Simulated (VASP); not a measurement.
Input of a VASP 6.6.1 run:

Contents of POSCAR:

```
Pt
1.0
   -1.3931646063      1.3931646063      2.1194967117
    1.3931646063     -1.3931646063      2.1194967117
    1.3931646063      1.3931646063     -2.1194967117
Pt
1
Direct
    0.0000000000      0.0000000000      0.0000000000
```

INCAR.step1

```
ALGO = Normal
EDIFF = 1E-4
ENCUT = 600
GGA = PE
ISMEAR = 0
LASPH = True
LCHARG = False
LREAL = False
LWAVE = True
NELM = 60
PREC = Accurate
SIGMA = 0.1
```

Contents of INCAR.step2:

```
ALGO = Normal
EDIFF = 1E-6
EDIFFG = -0.04
ENCUT = 600
IBRION = 2
ISIF = 3
ISMEAR = 0
ISTART = 1
LASPH = True
LCHARG = False
LMIXTAU = True
LREAL = False
LWAVE = False
METAGGA = R2SCAN
NELM = 60
NSW = 90
PREC = Accurate
SIGMA = 0.1
```

The input KPOINTS:

```
k-points
0
Gamma
  8 8 8
```

Potentials or basis: VASP PAW PBE potentials, release 64 (Pt).

Run with:

```console
$ cat potpaw_PBE.64/Pt/POTCAR > POTCAR
$ cp INCAR.step1 INCAR
$ mpirun -np 1 vasp_std > vasp.out
$ cp INCAR.step2 INCAR
$ mpirun -np 1 vasp_std > vasp.out
```

Q: Predict the band gap on the k mesh.

A: Zero (bands 5 and 6 overlap by 2.32 eV).

Q: Predict the relaxed cell.

A: a = 2.786 Å, b = 2.786 Å, c = 2.786 Å, α = 120.02°, β = 120.02°, γ = 89.97°.

Q: Estimate the space group after relaxing (to 0.1 Å).

A: Fm-3m (No. 225).

Final structure:
```xyz
1
Lattice="-1.3928 1.3928 1.9707 1.3928 -1.3928 1.9707 1.3928 1.3928 -1.9707" Properties=species:S:1:pos:R:3 pbc="T T T"
Pt    0.0000    0.0000    0.0000
```

Caveat: spin-orbit coupling is left out, which moves the levels of the heavy elements.

Cost: the r2SCAN cell relaxation behind this took 90 s on one MPI rank of Intel Xeon 6975P-C (Granite Rapids). The host was shared with other jobs.
